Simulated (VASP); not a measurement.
## Si2HF: single point with PBEsol

Si2HF, a slab with vacuum:

```
CELL_PARAMETERS angstrom
3.89330 0.00000 0.00000
-1.94665 3.37170 0.00000
0.00000 0.00000 31.05160
ATOMIC_POSITIONS crystal
Si 0.33333 0.66667 0.33357
Si 0.66667 0.33333 0.31069
H 0.33333 0.66667 0.38169
F 0.66667 0.33333 0.25902
```

```json
{"Program": "VASP 6.6.1", "Task": "single point", "Functional": "PBEsol", "Potentials or basis": "VASP PAW PBE potentials, release 64 (Si, H, F)", "Cutoff": "520 eV", "k mesh": "6 × 6 × 1", "Occupations": "gaussian, width 0.5 eV", "Spin": "no spin polarisation", "Dipole correction": "yes", "Further INCAR settings": "ALGO = Normal; EDIFF = 1e-06; NBANDS = 16; NELMDL = -8"}
```

* Largest force: 0.539 eV/Å
* Band gap on the k mesh: 1.57 eV

Forces on the atoms (eV/Å):
```
Si   0.000  0.000 -0.210
Si   0.000  0.000  0.539
H    0.000  0.000  0.209
F    0.000  0.000 -0.538
```

Levels at points of the mesh, in eV from the valence-band top:
```csv
k point,band 5,band 6,band 7,band 8,band 9,band 10,band 11,band 12
"(0.00, 0.00, 0.00)",-4.98,-4.06,0.00,0.00,1.57,3.80,3.80,3.83
"(0.50, 0.00, 0.00)",-5.13,-4.90,-2.89,-1.29,1.86,3.15,5.18,7.05
```

It took 94 s on 1 thread of Intel Xeon 8481C (shared host), peak memory 0.51 GiB.

Caveat: so wide a smearing shifts energies and pressures; the PAW data sets were made with another functional, which shifts forces and pressure a little.
